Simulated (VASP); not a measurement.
The system is Al2B2N.

```
CELL_PARAMETERS angstrom
-2.34311 2.34311 2.98010
2.34311 -2.34311 2.98010
2.34311 2.34311 -2.98010
ATOMIC_POSITIONS crystal
Al 0.75000 0.25000 0.50000
Al 0.25000 0.75000 0.50000
B 0.16502 0.16502 0.00000
B 0.83498 0.83498 0.00000
N 0.50000 0.50000 0.00000
```

The cell was generated, and may not be a known phase.

* Program: VASP 6.6.1
* Task: relaxation of cell and atoms
* Functional: PBE
* Potentials or basis: VASP PAW PBE potentials, release 64 (Al, B, N)
* Cutoff: 600 eV
* k mesh: 6 × 6 × 6
* Occupations: gaussian, width 0.1 eV
* Spin: no spin polarisation

At the start: pressure -20.4 GPa; volume 13.09 Å³/atom.

Where does the relaxation end?

Over 28 steps the energy falls by 454.1 meV/atom and the volume is 12.22 Å³/atom (-6.6 %); space group I4/mmm (No. 139, to 0.1 Å) before and after.

The path:
```tsv
step	energy change (eV)	largest force (eV/Å)	pressure (GPa)	volume (Å³)
1	0.0000	0.0873	-20.41	65.44
2	-1.2802	0.9150	2.49	50.83
3	-1.2802	0.9010	2.17	50.94
4	-1.4949	1.4220	4.37	50.63
5	-1.4664	2.2366	29.73	49.20
6	-1.5610	1.6442	8.15	50.34
7	-1.6635	0.4142	19.29	49.64
8	-1.7383	0.2280	19.54	50.19
9	-1.7805	1.5638	21.09	51.18
10	-1.9214	1.5030	16.93	52.64
11	-2.1668	1.2787	6.52	57.20
12	-2.0500	0.7719	-6.44	67.03
13	-2.2006	1.1006	0.77	60.67
14	-2.2020	1.1306	1.54	60.14
15	-2.2254	0.6645	0.39	59.97
16	-2.2346	0.1777	-0.75	59.77
17	-2.2381	0.1728	-0.44	59.64
18	-2.2456	0.1367	0.59	59.22
19	-2.2428	0.0255	3.08	58.40
20	-2.2475	0.0897	1.50	58.91
21	-2.2522	0.0235	1.20	59.17
22	-2.2585	0.4610	0.40	59.92
23	-2.2588	0.3274	0.59	59.73
24	-2.2624	0.3056	0.67	59.95
25	-2.2655	0.2763	0.90	60.33
26	-2.2658	0.2611	1.02	60.47
27	-2.2683	0.1618	0.75	60.68
28	-2.2705	0.0286	0.22	61.11
```

Final structure:
```cif
data_structure
_symmetry_space_group_name_H-M 'P 1'
_symmetry_Int_Tables_number 1
_cell_length_a 4.3082
_cell_length_b 4.3082
_cell_length_c 4.3082
_cell_angle_alpha 106.728
_cell_angle_beta 106.728
_cell_angle_gamma 115.110
_cell_volume 61.11
loop_
_atom_site_label
_atom_site_type_symbol
_atom_site_fract_x
_atom_site_fract_y
_atom_site_fract_z
_atom_site_occupancy
Al1 Al 0.75000 0.25000 0.50000 1
Al2 Al 0.25000 0.75000 0.50000 1
B1 B 0.18911 0.18911 0.00000 1
B2 B 0.81089 0.81089 0.00000 1
N1 N 0.50000 0.50000 0.00000 1
```

Caveat: an odd number of electrons without spin polarisation forces a metal; a magnetic or distorted state may lie lower.

Cost: the PBE cell relaxation behind this (5 atoms in its input) needed 4.2 min of wall time on one MPI rank of AMD EPYC 9R45 (Zen 5). The command was `mpirun -np 1 vasp_std > vasp.out`. The host was shared with other jobs.
